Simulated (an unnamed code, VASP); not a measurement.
SiO2: VASP beside the unnamed code

The input INCAR:

```
SYSTEM = SiO2
PREC = Accurate
ENCUT = 600
EDIFF = 1E-6
ISMEAR = 0
SIGMA = 0.05
LREAL = .False.
LASPH = .True.
NELM = 120
ALGO = Normal
ISIF = 2
LWAVE = .False.
LCHARG = .False.
GGA = PS
NBANDS = 34
GGA_COMPAT = .False.
```

The input KPOINTS:

```
regular mesh
0
Gamma
  6 6 4
  0 0 0
```

File POSCAR:

```
SiO2
1.0
    5.0797170108      0.0000000000      0.0000000000
   -2.5398585054      4.3991639754      0.0000000000
    0.0000000000      0.0000000000      5.5590141059
Si O
3 6
Direct
    0.4933197724      0.0000000000      0.0000000000
    0.5066802276      0.5066802276      0.3333333333
    0.0000000000      0.4933197724      0.6666666667
    0.4154623971      0.2220370657      0.1549734527
    0.2220370657      0.4154623971      0.5116932140
    0.7779629343      0.1934253313      0.8216401193
    0.5845376029      0.8065746687      0.1783598807
    0.8065746687      0.5845376029      0.4883067860
    0.1934253313      0.7779629343      0.8450265473
```

Input for the unnamed code:

```yaml
crystal:
  lattice:
    - [5.0797170108, 0.0, 0.0]
    - [-2.5398585054, 4.3991639754, 0.0]
    - [0.0, 0.0, 5.5590141059]
  atoms:
    - { symbol: Si, position: [0.4933197724, 0.0, 0.0] }
    - { symbol: Si, position: [0.5066802276, 0.5066802276, 0.3333333333] }
    - { symbol: Si, position: [0.0, 0.4933197724, 0.6666666667] }
    - { symbol: O, position: [0.4154623971, 0.2220370657, 0.1549734527] }
    - { symbol: O, position: [0.2220370657, 0.4154623971, 0.511693214] }
    - { symbol: O, position: [0.7779629343, 0.1934253313, 0.8216401193] }
    - { symbol: O, position: [0.5845376029, 0.8065746687, 0.1783598807] }
    - { symbol: O, position: [0.8065746687, 0.5845376029, 0.488306786] }
    - { symbol: O, position: [0.1934253313, 0.7779629343, 0.8450265473] }
basis:
  ecutwfc: 420
kpoints:
  mp_grid: { grid: [6, 6, 4] }
hamiltonian:
  xc: pbesol
scf:
  occupations: { method: gaussian, width: 0.05 }
output:
  forces: true
  stress: true
  eigenvalues: true
```

Change from the starting cell: mode 1 (-64.3 1/cm) frozen in, largest displacement +0.098 Å.

Alike in both runs: task single point; functional PBEsol; k mesh 6 × 6 × 4; occupations gaussian, width 0.05 eV; no spin polarisation.

|  | VASP | unnamed code |
| --- | --- | --- |
| version | VASP 6.6.1 | unnamed code |
| potentials or method | VASP PAW PBE potentials, release 64 (Si, O), cutoff 600 eV | scalar-relativistic, plane waves, PAW |
| valence electrons in the cell | 48 | 48 |

VASP gave:

```
gap on the k mesh at the Fermi level (eV) : 5.54
least direct gap on the mesh (eV)         : 5.75
pressure (GPa)                            : -0.4
rms of the force components (eV/Å)        : 0.015
```

**Question.** Which values does the unnamed code return?

**Answer.** gap on the k mesh at the Fermi level (eV): 5.54; least direct gap on the mesh (eV): 5.75; pressure (GPa): -0.7; rms of the force components (eV/Å): 0.015.

VASP's potentials were made for PBE, not for PBEsol. Atom by atom the forces differ by 0.002 eV/Å (rms over components).

Time and hardware:

- unnamed code: 5 s of wall time on 2 threads of an Arm Neoverse V1, started by `dft run input.yaml --threads 2 --pin off --max-ram 5120MiB --backend cpu --events-out ev --progress --plain --runs-dir out`.

Each time is that of a single run on a host shared with other jobs, which can slow it. A time includes anything else that the run computed. The unnamed code was a development build.
